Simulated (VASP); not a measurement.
A run of VASP 6.6.1:

File INCAR:

```
SYSTEM = TiSi2
ALGO = Normal ; EDIFF = 1E-6
EDIFFG = -0.01 ; ENCUT = 600
GGA = PE ; IBRION = 2
ISIF = 4 ; ISMEAR = 0
LASPH = .True. ; LCHARG = .False.
LREAL = .False. ; LWAVE = .False.
NELM = 80 ; NSW = 50
PREC = Accurate ; SIGMA = 0.1
```

KPOINTS

```
k-points
0
Gamma
  10 10 10
  0 0 0
```

POSCAR

```
TiSi2
1.0
    0.0000000000      3.9403658284      4.1288898073
    2.3010236852      0.0000000000      4.1288898073
    2.3010236852      3.9403658284      0.0000000000
Ti Si
2 4
Direct
    0.7500000000      0.7500000000      0.7500000000
    0.5000000000      0.5000000000      0.5000000000
    0.0863242233      0.4136757767      0.0863242233
    0.4136757767      0.0863242233      0.4136757767
    0.1636757767      0.8363242233      0.1636757767
    0.8363242233      0.1636757767      0.8363242233
```

Potentials or basis: VASP PAW PBE potentials, release 64 (Ti_sv, Si).

The run is started by

```sh
$ cat potpaw_PBE.64/Ti_sv/POTCAR potpaw_PBE.64/Si/POTCAR > POTCAR
$ mpirun -np 1 vasp_std > vasp.out
```

Hardware: 1 thread of AMD EPYC 9R45 96-Core Processor (Zen 5), on a shared host.

How long does it take, and how much memory?

Wall time 14 min on 1 thread of AMD EPYC 9R45 96-Core Processor (Zen 5), with other jobs on the host, peak memory 0.46 GiB. Counts: scf iterations 42, k points 171, ion steps 7.
